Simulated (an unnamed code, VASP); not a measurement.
## AgI in VASP and in the unnamed code

```xyz
2
Lattice="0.0000 3.2886 3.2886 3.2886 0.0000 3.2886 3.2886 3.2886 0.0000" Properties=species:S:1:pos:R:3 pbc="T T T"
Ag    0.0000    0.0000    0.0000
I     1.6443    1.6443    1.6443
```

Alike in both runs: task single point; functional HSE06; k mesh 4 × 4 × 4; no spin polarisation.

|  | VASP | unnamed code |
| --- | --- | --- |
| version | VASP 6.6.1 | unnamed code |
| potentials or method | VASP PAW PBE potentials, release 64 (Ag, I) | plane waves |
| plane-wave cutoff (eV) | 400 | 420 |
| occupations | methfessel-paxton of order 1, width 0.346 eV | cold, width 0.5 eV |
| valence electrons in the cell | 18 | 36 |

|  | VASP | unnamed code | unnamed code less VASP |
| --- | --- | --- | --- |
| gap on the k mesh at the Fermi level (eV) | 2.48 | 2.51 | +0.028 |
| pressure (GPa) | 0.4 | 0.6 | +0.24 |

VASP's potentials hold 18 valence electrons a cell and the unnamed code's 36, so a difference there can come from the potentials and not from the codes. The unnamed code's warnings: stress exchange threshold loose, stress scf threshold loose.

Neither program's run includes spin-orbit coupling.

Time and hardware:

|  | VASP | unnamed code |
| --- | --- | --- |
| wall time | not given | 16 s |
| run on | 1 core | 4 threads |
| processor | AMD EPYC 7R13 (Zen 3) | Arm Neoverse N1 |
| launch command | `mpirun -np 1 vasp_std > vasp.out` | `dft run input.yaml --threads 4 --pin off --max-ram 3686MiB --backend cpu --events-out ev --progress --plain --runs-dir out` |

Each run was timed once on a host shared with other jobs, which can slow it. A time includes anything else that the run computed. The unnamed code was a development build. These times show the scale of the cost.
